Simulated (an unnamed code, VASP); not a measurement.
# Si in VASP and in the unnamed code

```
Si
1.0
     3.70800    0.00000    0.00000
    -1.85400    3.21122    0.00000
     0.00000    0.00000   28.00000
Si
2
Direct
  0.33333 0.66667 0.50255
  0.66667 0.33333 0.49745
```

Alike in both runs: task single point; functional LDA; k mesh 15 × 15 × 1; occupations gaussian, width 0.1 eV; no spin polarisation.

|  | VASP | unnamed code |
| --- | --- | --- |
| version | VASP 6.6.1 | unnamed code |
| potentials or method | VASP PAW LDA potentials, release 64 (Si), cutoff 520 eV | scalar-relativistic, plane waves, PAW |
| valence electrons in the cell | 8 | 8 |

```tsv
	VASP	unnamed code	unnamed code less VASP
gap on the k mesh at the Fermi level (eV)	none	none	-
rms of the force components (eV/Å)	0.146	0.146	-0.0005
```

LDA's correlation is that of Perdew and Zunger in VASP and of Perdew and Wang (1992) in the unnamed code. Atom by atom the forces differ by 0.000 eV/Å (rms over components). A gap of «none» marks a metal or a gap that the smearing closes.

How long it took:

|  | VASP | unnamed code |
| --- | --- | --- |
| wall time | not given | 5.3 s |
| run on | 1 core | 1 thread |
| processor | Intel Xeon Platinum 8259CL (Skylake/Cascade Lake) | Arm Neoverse V1 |
| launch command | `mpirun -np 1 vasp_std > vasp.out` | `dft run input.yaml --threads 1 --pin off --max-ram 3072MiB --backend cpu --events-out ev --progress --plain --runs-dir out` |

Each time is that of a single run on a host shared with other jobs, which can slow it. A run may also have computed things that aren't shown. The unnamed code was a development build.
